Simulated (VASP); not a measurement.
# Al3BAs4 (Amm2) in VASP: further runs

Runs on Al3BAs4. Level: PBE. Tasks: single point, relaxation of cell and atoms.

All numbers are computed with VASP 6.6.1; they aren't measurements. Logs are shortened: lines on timing, memory, paths and dates and some standing lists are left out, and cuts for length are marked.

## 1. The cell of the first run

Symmetry: Amm2, No. 38, orthorhombic system. Conventional cell: a = 3.758 Å, b = 7.515 Å, c = 10.628 Å, α = 90.00°, β = 90.00°, γ = 90.00°. Within 3.0 Å of Al (site symmetry m) lie 4 As at 2.30 Å. Within 3.0 Å of Al (site symmetry mm2) lie 4 As at 2.30 Å. Within 3.0 Å of B (site symmetry mm2) lie 4 As at 2.30 Å. Within 3.0 Å of As (site symmetry m) lie 3 Al at 2.30 Å and 1 B at 2.30 Å. Within 3.0 Å of As (site symmetry mm2) lie 4 Al at 2.30 Å. Within 3.0 Å of As (site symmetry mm2) lie 2 Al at 2.30 Å and 2 B at 2.30 Å.

## 2. Single point, PBE

File INCAR:

```
ALGO = Normal ; EDIFF = 1E-6
ENCUT = 520 ; GGA = PE
ISIF = 2 ; ISMEAR = 0
LASPH = True ; LCHARG = True
LELF = True ; LREAL = False
LVHAR = True ; LWAVE = False
NBANDS = 26 ; NELM = 80
PREC = Accurate ; SIGMA = 0.1
```

File KPOINTS:

```
k-points
0
Gamma
  4 4 4
```

File POSCAR:

```
Al3BAs4
1.0
    3.7575467500      0.0000000000      0.0000000000
    0.0000000000      3.7575467500      5.3139735700
    0.0000000000     -3.7575467500      5.3139735700
Al B As
3 1 4
Direct
    0.5000000000      0.5000000000      0.0000000000
    0.0000000000      0.5000000000      0.5000000000
    0.5000000000      0.0000000000      0.5000000000
    0.0000000000      0.0000000000      0.0000000000
    0.0000000000      0.8750000000      0.3750000000
    0.5000000000      0.3750000000      0.3750000000
    0.0000000000      0.3750000000      0.8750000000
    0.5000000000      0.8750000000      0.8750000000
```

Potentials or basis: VASP PAW PBE potentials, release 64 (Al, B, As).

The run is started by

```console
$ cat potpaw_PBE.64/Al/POTCAR potpaw_PBE.64/B/POTCAR potpaw_PBE.64/As/POTCAR > POTCAR
$ mpirun -np 1 vasp_std > vasp.out
```

OUTCAR:

```text
EDIFF = 1E-6
   ENCUT = 520
   GGA = PE
   ISIF = 2
   ISMEAR = 0
   LASPH = True
   LREAL = False
   NELM = 80
   PREC = Accurate

 ion  position               nearest neighbor table
   1  0.500  0.500  0.000-   6 2.30   7 2.30   8 2.30   7 2.30
   2  0.000  0.500  0.500-   5 2.30   6 2.30   7 2.30   6 2.30
   3  0.500  0.000  0.500-   5 2.30   6 2.30   8 2.30   5 2.30
   4  0.000  0.000  0.000-   5 2.30   7 2.30   8 2.30   8 2.30
   5  0.000  0.875  0.375-   2 2.30   3 2.30   4 2.30   3 2.30
   6  0.500  0.375  0.375-   1 2.30   2 2.30   3 2.30   2 2.30
   7  0.000  0.375  0.875-   1 2.30   2 2.30   4 2.30   1 2.30
   8  0.500  0.875  0.875-   1 2.30   3 2.30   4 2.30   4 2.30

  LATTYP: Found a base centered orthorhombic cell.
 ALAT       =     7.5150935000
 B/A-ratio  =     1.4142135610
 C/A-ratio  =     0.5000000000

  Lattice vectors:

 A1 = (   0.0000000000,   3.7575467500,  -5.3139735700)
 A2 = (   0.0000000000,   3.7575467500,   5.3139735700)
 A3 = (   3.7575467500,   0.0000000000,   0.0000000000)

Analysis of symmetry for initial positions (statically):
=====================================================================
 Subroutine PRICEL returns:
 Original cell was already a primitive cell.

 Routine SETGRP: Setting up the symmetry group for a
 base centered orthorhombic supercell.

 Subroutine GETGRP returns: Found  4 space group operations
 (whereof  4 operations were pure point group operations)
 out of a pool of  8 trial point group operations.

The static configuration has the point symmetry C_2v.

Analysis of symmetry for dynamics (positions and initial velocities):
=====================================================================
 Subroutine PRICEL returns:
 Original cell was already a primitive cell.

 Routine SETGRP: Setting up the symmetry group for a
 base centered orthorhombic supercell.

 Subroutine GETGRP returns: Found  4 space group operations
 (whereof  4 operations were pure point group operations)
 out of a pool of  8 trial point group operations.

The dynamic configuration has the point symmetry C_2v.

 Subroutine INISYM returns: Found  4 space group operations
 (whereof  4 operations are pure point group operations),
 and found     1 'primitive' translations

----------------------------------------------------------------------------------------

                                     Primitive cell

  volume of cell :     150.0577

  direct lattice vectors                    reciprocal lattice vectors
     3.757546750  0.000000000  0.000000000     0.266131087  0.000000000  0.000000000
     0.000000000  3.757546750  5.313973570     0.000000000  0.133065543  0.094091548
     0.000000000 -3.757546750  5.313973570     0.000000000 -0.133065543  0.094091548

  length of vectors
     3.757546750  6.508261879  6.508261879     0.266131087  0.162971342  0.162971342

  position of ions in fractional coordinates (direct lattice)
     0.500000000  0.500000000  1.000000000
     0.000000000  0.500000000  0.500000000
     0.500000000  1.000000000  0.500000000
     0.000000000  0.000000000  0.000000000
     0.000000000  0.875000000  0.375000000
     0.500000000  0.375000000  0.375000000
     0.000000000  0.375000000  0.875000000
     0.500000000  0.875000000  0.875000000

  ion indices of the primitive-cell ions
   primitive index   ion index
                 1           1
                 2           2
                 3           3
                 4           4
                 5           5
                 6           6
                 7           7
                 8           8

----------------------------------------------------------------------------------------

 KPOINTS: k-points

Automatic generation of k-mesh.
 Grid dimensions read from file:
 generate k-points for:    4    4    4

 Generating k-lattice:

  Cartesian coordinates                     Fractional coordinates (reciprocal lattice)
     0.066532772  0.000000000  0.000000000     0.250000000  0.000000000  0.000000000
     0.000000000  0.033266386  0.023522887     0.000000000  0.250000000 -0.000000000
     0.000000000 -0.033266386  0.023522887     0.000000000 -0.000000000  0.250000000

  Length of vectors
     0.066532772  0.040742835  0.040742835

  Shift w.r.t. Gamma in fractional coordinates (k-lattice)
     0.000000000  0.000000000  0.000000000

 Subroutine IBZKPT returns following result:
 ===========================================

 Found     21 irreducible k-points:

 Following reciprocal coordinates:
            Coordinates               Weight
  0.000000  0.000000  0.000000      1.000000
  0.250000  0.000000  0.000000      2.000000
  0.500000  0.000000  0.000000      1.000000
  0.000000  0.250000  0.000000      4.000000
  0.250000  0.250000  0.000000      8.000000
  0.500000  0.250000  0.000000      4.000000
[... 13 lines left out ...]
  0.250000  0.500000  0.500000      2.000000
  0.500000  0.500000  0.500000      1.000000
   k-points           NKPTS =     21   k-points in BZ     NKDIM =     21   number of bands    NBANDS=     26
   number of dos      NEDOS =    301   number of ions     NIONS =      8
   total plane-waves  NPLWV =  64512
   dimension x,y,z NGX =    28 NGY =   48 NGZ =   48
   dimension x,y,z NGXF=    56 NGYF=   96 NGZF=   96
   ions per type =               3   1   4
   NGX,Y,Z   is equivalent  to a cutoff of  12.39, 12.26, 12.26 a.u.
   NGXF,Y,Z  is equivalent  to a cutoff of  24.78, 24.52, 24.52 a.u.
 SYSTEM =  unknown system
   PREC   = accura    normal or accurate (medium, high low for compatibility)
   ISTART =      0    job   : 0-new  1-cont  2-samecut
   ICHARG =      2    charge: 1-file 2-atom 10-const
   ISPIN  =      1    spin polarized calculation?
   LNONCOLLINEAR =      F non collinear calculations
   LSORBIT =      F    spin-orbit coupling
   LASPH  =      T    aspherical Exc in radial PAW
   ENCUT  =  520.0 eV  38.22 Ry    6.18 a.u.   6.99 12.10 12.10*2*pi/ulx,y,z
   NELM   =     80;   NELMIN=  2; NELMDL= -5     # of ELM steps
   EDIFF  = 0.1E-05   stopping-criterion for ELM
   LREAL  =      F    real-space projection
   EDIFFG = 0.1E-04   stopping-criterion for IOM
   NSW    =      0    number of steps for IOM
   IBRION =     -1    ionic relax: 0-MD 1-quasi-New 2-CG
   NFREE  =      0    steps in history (QN), initial steepest desc. (CG)
   ISIF   =      2    stress and relaxation
   ISYM   =      2    0-nonsym 1-usesym 2-fastsym
   POTIM  = 0.5000    time-step for ionic-motion
   TEBEG  =    0.0;   TEEND  =   0.0 temperature during run
   PSTRESS=    0.0 pullay stress
   NELECT =      32.0000    total number of electrons
   NUPDOWN=      -1.0000    fix difference up-down
   EMIN   =  10.00;   EMAX   =-10.00  energy-range for DOS
   EFERMI =   0.00;   METHOD = LEGACY
   ISMEAR =     0;   SIGMA  =   0.10  broadening in eV -4-tet -1-fermi 0-gaus
   EFERMI_NEDOS =   21; number of points for ismear=-14 and -15
   IALGO  =     38    algorithm
   IMIX   =      4    mixing-type and parameters
     AMIX     =   0.40;   BMIX     =  1.00
     AMIX_MAG =   1.60;   BMIX_MAG =  1.00
  volume/ion in A,a.u.               =      18.76       126.58
  Fermi-wavevector in a.u.,A,eV,Ry     =   0.978075  1.848293 13.015747  0.956630
  Thomas-Fermi vector in A             =   2.108822
   LORBIT       =      0    0 simple, 1 ext, 2 COOP (PROOUT), +10 PAW based schemes
   GGA     = PE    functional components
   LHFCALC =     F    Hartree Fock is set to
   AEXX    =    0.0000 exact exchange contribution
   IVDW    =     0    specifies the selected vdW correction
   LEPSILON=     F    determine dielectric tensor
   LRPA    =     F    only Hartree local field effects (RPA)
 non-spin polarized calculation
 Gauss-broadening in eV      SIGMA  =   0.10
  energy-cutoff  :      520.00
  volume of cell :      150.06
 maximum number of plane-waves:      4110
 NGX is ok and might be reduce to    28

 number of electron      32.0000005 magnetization

 Free energy of the ion-electron system (eV)
  ---------------------------------------------------
  ext. energy  EPLUGINS =         0.00000000
  ---------------------------------------------------
  free energy    TOTEN  =       -36.63251260 eV

  energy without entropy =      -36.63251260  energy(sigma->0) =      -36.63251260

 E-fermi :   5.4448     XC(G=0):  -9.6652

 val. band max:        5.0620431746   @ k =   0.0000   0.0000   0.0000
 cond. band min:       5.8209759867   @ k =   0.5000   0.5000   0.5000
 fundamental gap:      0.7589328121
 Fermi energy:         5.4448177968

 k-point     1 :       0.0000    0.0000    0.0000
  band No.  band energies     occupation
      1      -8.0028      2.00000
      2      -6.1210      2.00000
      3      -6.0986      2.00000
      4      -5.3379      2.00000
      5      -1.8525      2.00000
      6      -1.4279      2.00000
[... 18 lines left out ...]
     25       9.7439      0.00000
     26       9.7867      0.00000

 k-point     2 :       0.2500    0.0000    0.0000
  band No.  band energies     occupation
      1      -7.5033      2.00000
      2      -5.7612      2.00000
      3      -5.7418      2.00000
      4      -5.3735      2.00000
      5      -1.5801      2.00000
      6      -0.9992      2.00000
[... 18 lines left out ...]
     25      10.2194      0.00000
     26      10.9050      0.00000

 k-point     3 :       0.5000    0.0000    0.0000
  band No.  band energies     occupation
      1      -6.2663      2.00000
      2      -6.2443      2.00000
      3      -5.2820      2.00000
      4      -5.2807      2.00000
      5      -1.3933      2.00000
      6      -0.6591      2.00000
[... 485 lines left out ...]
 k-point    20 :       0.2500    0.5000    0.5000
  band No.  band energies     occupation
      1      -6.6585      2.00000
      2      -6.6080      2.00000
      3      -5.8767      2.00000
      4      -5.8564      2.00000
      5      -0.9419      2.00000
      6      -0.2825      2.00000
[... 18 lines left out ...]
     25      10.0550      0.00000
     26      11.3961      0.00000

 k-point    21 :       0.5000    0.5000    0.5000
  band No.  band energies     occupation
      1      -6.1203      2.00000
      2      -6.1009      2.00000
      3      -5.3409      2.00000
      4      -5.3385      2.00000
      5      -1.9716      2.00000
      6      -1.4331      2.00000
[... 18 lines left out ...]
     25       9.5386      0.00000
     26      10.1387      0.00000

------------------------ aborting loop because EDIFF is reached ----------------------------------------

  FORCE on cell =-STRESS in cart. coord.  units (eV):
  Direction    XX          YY          ZZ          XY          YZ          ZX
  --------------------------------------------------------------------------------------
  -------------------------------------------------------------------------------------
  Total       13.7078802     13.0837953     12.5290150      0.0000000      0.0000000      0.0000000
  in kB      146.3601051    139.6967015    133.7732693      0.0000000      0.0000000      0.0000000
  external PRESSURE =     139.9433586 kB  Pullay stress =       0.0000000 kB

 VOLUME and BASIS-vectors are now :
 -----------------------------------------------------------------------------
  energy-cutoff  :      520.00
  volume of cell :      150.06
      direct lattice vectors                 reciprocal lattice vectors
     3.757546750  0.000000000  0.000000000     0.266131087  0.000000000  0.000000000
     0.000000000  3.757546750  5.313973570     0.000000000  0.133065543  0.094091548
     0.000000000 -3.757546750  5.313973570     0.000000000 -0.133065543  0.094091548

 POSITION                                       TOTAL-FORCE (eV/Angst)
 -----------------------------------------------------------------------------------
      1.87877      1.87877      2.65699         0.000000     -0.360878      0.001657
      0.00000      0.00000      5.31397         0.000000     -0.000000     -0.242743
      1.87877     -1.87877      2.65699         0.000000      0.360878      0.001657
      0.00000      0.00000      0.00000         0.000000     -0.000000      0.031982
      0.00000      1.87877      6.64247         0.000000      2.286580     -1.594992
      1.87877      0.00000      3.98548         0.000000     -0.000000     -0.004594
      0.00000     -1.87877      6.64247         0.000000     -2.286580     -1.594992
      1.87877      0.00000      9.29945         0.000000     -0.000000      3.402025
 -----------------------------------------------------------------------------------
    total drift:                                0.000000     -0.000000     -0.000038

  FREE ENERGIE OF THE ION-ELECTRON SYSTEM (eV)
  ---------------------------------------------------
  free  energy   TOTEN  =       -36.6325126047 eV

  energy  without entropy=      -36.6325126034  energy(sigma->0) =      -36.63251260
```

Run time: 59 s. Hardware: 1 thread of Intel Xeon 8481C, shared host; peak memory 0.28 GiB.

Results:

```
Free energy            : -36.6325 eV
Pressure               : 14.0 GPa
Largest force          : 3.402 eV/Å
Band gap on the k mesh : 0.76 eV (least direct gap 0.85 eV)
```

Forces on the atoms (eV/Å):
```
Al   0.000 -0.361  0.002
Al   0.000  0.000 -0.243
Al   0.000  0.361  0.002
B    0.000  0.000  0.032
As   0.000  2.287 -1.595
As   0.000  0.000 -0.005
As   0.000 -2.287 -1.595
As   0.000  0.000  3.402
```

Caveat: the cell stands under pressure; semilocal functionals underestimate gaps, and a narrow one can read as zero; forces of over 1 eV/Å act on the atoms, so gaps and moduli don't describe the material at rest. A k mesh can miss the band edges.

(Continued in part 2 of 2.)
